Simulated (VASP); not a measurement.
The system is Rh.

```
CELL_PARAMETERS angstrom
2.73098 0.00000 0.00000
-1.36549 2.36510 0.00000
0.00000 0.00000 4.42849
ATOMIC_POSITIONS crystal
Rh 0.66667 0.33333 0.75000
Rh 0.33333 0.66667 0.25000
```

This isn't the form of Rh at room conditions, which is fcc.

| Item | Value |
| --- | --- |
| Program | VASP 6.6.1 |
| Task | relaxation of cell and atoms |
| Functional | PBEsol |
| Potentials or basis | VASP PAW PBE potentials, release 64 (Rh_pv) |
| Cutoff | 500 eV |
| k mesh | 9 × 9 × 4 |
| Occupations | gaussian, width 0.1 eV |
| Spin | no spin polarisation |

At the start: pressure -14.2 GPa; volume 14.30 Å³/atom.

Q: How do energy, volume and symmetry change on relaxing?

A: Over 4 steps the energy falls by 36.5 meV/atom and the volume is 13.53 Å³/atom (-5.4 %); space group P6_3/mmc (No. 194, to 0.1 Å) before and after.

Step by step:
```tsv
step	energy change (eV)	largest force (eV/Å)	pressure (GPa)	volume (Å³)
1	0.0000	0.0000	-14.20	28.60
2	0.4346	0.0000	55.08	23.67
3	-0.0729	0.0000	-0.79	27.12
4	-0.0731	0.0000	-0.15	27.06
```

Final structure:
```
Rh
1.0
     2.68246    0.00000    0.00000
    -1.34123    2.32308    0.00000
     0.00000    0.00000    4.34294
Rh
2
Cartesian
  1.3412 0.7744 3.2572
  0.0000 1.5487 1.0857
```

Caveat: the PAW data sets were made with another functional, which shifts forces and pressure a little.

Cost: the PBEsol cell relaxation behind this (2 atoms in its input) needed 40 s of wall time on one MPI rank of Intel Xeon 8481C. The command was `mpirun -np 1 vasp_std > vasp.out`. The host was shared with other jobs, which can slow a run.
